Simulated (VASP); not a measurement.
# Ca2GePd2 in VASP: notebook, part 2 of 2

VASP 6.6.1.

## (4) Single point, PBE

INCAR reads:

```
SYSTEM = Ca2GePd2
  ALGO = Normal
  EDIFF = 1E-7
  ENCUT = 520
  GGA = PE
  ISIF = 2
  ISMEAR = -1
  LASPH = .TRUE.
  LCHARG = .FALSE.
  LREAL = .FALSE.
  LWAVE = .FALSE.
  NBANDS = 65
  NELM = 80
  PREC = Accurate
  SIGMA = 0.1
```

KPOINTS reads:

```
k-points
0
G
  3 3 3
  0 0 0
```

POSCAR reads:

```
Ca2GePd2
1.0
    6.4875510000      0.1219530000      0.7115520000
   -1.0522990000      6.2983560000      0.7748380000
   -0.3079820000      0.1529420000      6.0108680000
Pd Ge Ca
4 2 4
Direct
    0.4537656841      0.7142745842      0.3994213531
    0.8224629750      0.9535670474      0.6758669199
    0.4057876552      0.4209554361      0.0808200603
    0.0771090835      0.2795628864      0.8255007313
    0.7801135443      0.6243640332      0.1420594610
    0.7753080291      0.5950766490      0.5983135914
    0.4514443855      0.2629005223      0.5870717057
    0.2100884778      0.7090008662      0.8247716154
    0.1247847999      0.0224149984      0.2643059428
    0.6848156911      0.1238855803      0.0923172444
```

Potentials or basis: VASP PAW PBE potentials, release 64 (Pd, Ge_d, Ca_sv).

Started as:

```bash
> cat potpaw_PBE.64/Pd/POTCAR potpaw_PBE.64/Ge_d/POTCAR potpaw_PBE.64/Ca_sv/POTCAR > POTCAR
> mpirun -np 1 vasp_std > vasp.out
```

OUTCAR:

```text
SYSTEM = Ca2GePd2
   EDIFF = 1E-7
   ENCUT = 520
   GGA = PE
   ISIF = 2
   ISMEAR = -1
   LASPH = .TRUE.
   LREAL = .FALSE.
   NELM = 80
   PREC = Accurate

 ion  position               nearest neighbor table
   1  0.454  0.714  0.399-   6 2.62   5 2.74   3 2.89   8 2.93   7 2.95  10 3.13   9 3.17   2 3.35

   2  0.822  0.954  0.676-   6 2.41   4 2.80   9 3.02  10 3.02   8 3.25   1 3.35
   3  0.406  0.421  0.081-   5 2.69   8 2.72  10 2.80   4 2.85   1 2.89   9 2.97   7 3.11   7 3.30

   4  0.077  0.280  0.826-   7 2.78   8 2.78   2 2.80   3 2.85  10 2.91   9 2.95
   5  0.780  0.624  0.142-   3 2.69   6 2.72   1 2.74
   6  0.775  0.595  0.598-   2 2.41   1 2.62   5 2.72   7 2.81
   7  0.451  0.263  0.587-   4 2.78   6 2.81   1 2.95   3 3.11   3 3.30
   8  0.210  0.709  0.825-   3 2.72   4 2.78   1 2.93   2 3.25
   9  0.125  0.022  0.264-   4 2.95   3 2.97   2 3.02   1 3.17
  10  0.685  0.124  0.092-   3 2.80   4 2.91   2 3.02   1 3.13

  LATTYP: Found a triclinic cell.
 ALAT       =     6.0206958303
 B/A-ratio  =     1.5173150846
 C/A-ratio  =     1.0683973169
 COS(alpha) =     0.0074438132
 COS(beta)  =     0.1535015052
 COS(gamma) =     0.7008336889

  Lattice vectors:

 A1 = (  -0.3079820000,   0.1529420000,   6.0108680000)
 A2 = (   6.1795690000,   0.2748950000,   6.7224200000)
 A3 = (  -1.0522990000,   6.2983560000,   0.7748380000)

Analysis of symmetry for initial positions (statically):
=====================================================================
 Subroutine PRICEL returns:
 Original cell was already a primitive cell.

 Routine SETGRP: Setting up the symmetry group for a
 triclinic supercell.

 Subroutine GETGRP returns: Found  1 space group operations
 (whereof  1 operations were pure point group operations)
 out of a pool of  2 trial point group operations.

The static configuration has the point symmetry C_1 .

Analysis of symmetry for dynamics (positions and initial velocities):
[... 140 lines left out ...]
   LORBIT       =      0    0 simple, 1 ext, 2 COOP (PROOUT), +10 PAW based schemes
   GGA     = PE    functional components
   LHFCALC =     F    Hartree Fock is set to
   AEXX    =    0.0000 exact exchange contribution
   IVDW    =     0    specifies the selected vdW correction
   LEPSILON=     F    determine dielectric tensor
   LRPA    =     F    only Hartree local field effects (RPA)
 non-spin polarized calculation
  energy-cutoff  :      520.00
  volume of cell :      246.85
 maximum number of plane-waves:      6668
 NGX is ok and might be reduce to    50

 number of electron     108.0000002 magnetization

 Free energy of the ion-electron system (eV)
  ---------------------------------------------------
  ext. energy  EPLUGINS =         0.00000000
  ---------------------------------------------------
  free energy    TOTEN  =       -40.75957031 eV

  energy without entropy =      -40.55372783  energy(sigma->0) =      -40.65664907

 E-fermi :   4.4250     XC(G=0):  -9.7608

 val. band max:        4.4249786994   @ k =   0.3333   0.0000   0.3333
 cond. band min:       4.4773294123   @ k =   0.0000  -0.3333   0.3333
 fundamental gap:      0.0523507129
 Fermi energy:         4.4250293324

 k-point     1 :       0.0000    0.0000    0.0000
  band No.  band energies     occupation
      1     -36.8599      2.00000
      2     -36.7215      2.00000
      3     -36.6000      2.00000
      4     -36.5786      2.00000
      5     -19.9720      2.00000
      6     -19.9462      2.00000
[... 941 lines left out ...]
     64       7.1699      0.00000
     65       7.4513      0.00000

------------------------ aborting loop because EDIFF is reached ----------------------------------------

  FORCE on cell =-STRESS in cart. coord.  units (eV):
  Direction    XX          YY          ZZ          XY          YZ          ZX
  --------------------------------------------------------------------------------------
  -------------------------------------------------------------------------------------
  Total       -1.7231880     -2.1883248     -1.7098156      0.8214843      0.7906402      0.5020383
  in kB      -11.1843918    -14.2033727    -11.0975981      5.3318629      5.1316689      3.2584913
  external PRESSURE =     -12.1617875 kB  Pullay stress =       0.0000000 kB

 VOLUME and BASIS-vectors are now :
 -----------------------------------------------------------------------------
  energy-cutoff  :      520.00
  volume of cell :      246.85
      direct lattice vectors                 reciprocal lattice vectors
     6.487551000  0.121953000  0.711552000     0.152887492  0.024657184  0.007206193
    -1.052299000  6.298356000  0.774838000    -0.002528744  0.158862312 -0.004171698
    -0.307982000  0.152942000  6.010868000    -0.017772480 -0.023397191  0.166050030

 POSITION                                       TOTAL-FORCE (eV/Angst)
 -----------------------------------------------------------------------------------
      2.06918      4.61518      3.27719         0.378437      0.508428     -0.359987
      4.12418      6.20958      5.38663        -0.172834      0.266891     -0.003571
      2.16471      2.71318      1.10071         0.571090     -0.070817      0.216023
     -0.04817      1.89644      5.23346        -0.330012     -0.410709     -0.103658
      4.36026      4.04933      1.89277        -0.464849     -0.135339     -0.261770
      4.21938      3.93406      4.60914         0.526257      0.143823      0.365251
      2.47131      1.80068      4.05374        -0.003208     -0.277388      0.017816
      0.36286      4.61730      5.65644        -0.367420      0.515455      0.022736
      0.70456      0.19682      1.69487        -0.130493     -0.382788      0.171847
      4.28398      0.87791      1.13818        -0.006968     -0.157556     -0.064688
 -----------------------------------------------------------------------------------
    total drift:                                0.000789     -0.000615      0.000634

  FREE ENERGIE OF THE ION-ELECTRON SYSTEM (eV)
  ---------------------------------------------------
  free  energy   TOTEN  =       -40.7595703085 eV

  energy  without entropy=      -40.5537278303  energy(sigma->0) =      -40.65664907
```

It took 4 min on 1 thread of Intel Xeon Platinum 8488C (Sapphire Rapids), shared host; peak memory 0.44 GiB.

Results:

| Item | Value |
| --- | --- |
| Free energy | -40.7596 eV |
| Pressure | -1.2 GPa |
| Largest force | 0.729 eV/Å |
| Band gap on the k mesh | zero (bands 54 and 55 overlap by 0.21 eV) |

Forces in eV/Å, atoms in the order of the input:
```
Pd   0.378  0.508 -0.360
Pd  -0.173  0.267 -0.004
Pd   0.571 -0.071  0.216
Pd  -0.330 -0.411 -0.104
Ge  -0.465 -0.135 -0.262
Ge   0.526  0.144  0.365
Ca  -0.003 -0.277  0.018
Ca  -0.367  0.515  0.023
Ca  -0.130 -0.383  0.172
Ca  -0.007 -0.158 -0.065
```

Stress tensor (GPa, compression positive):
```
-1.12  0.53  0.33
 0.53 -1.42  0.51
 0.33  0.51 -1.11
```

## (5) Summary

```tsv
cell	gap on the mesh (eV)	pressure (GPa)	largest force (eV/Å)
as given, atomic positions A	none	-2.1	1.43
as given, atomic positions B	none	-2.0	1.23
as given, atomic positions C	none	-1.2	0.73
```

Alike in all rows: task single point; level PBE; potentials or basis VASP PAW PBE potentials, release 64 (Pd, Ge_d, Ca_sv); no spin polarisation; k mesh 3 × 3 × 3; cutoff (eV) 520; smearing fermi-dirac 0.1 eV.

Total energies depend on the potentials used, so only differences within one code and one set of settings carry meaning.

The gap in the log of VASP goes by the Fermi energy; the results here count the filled bands.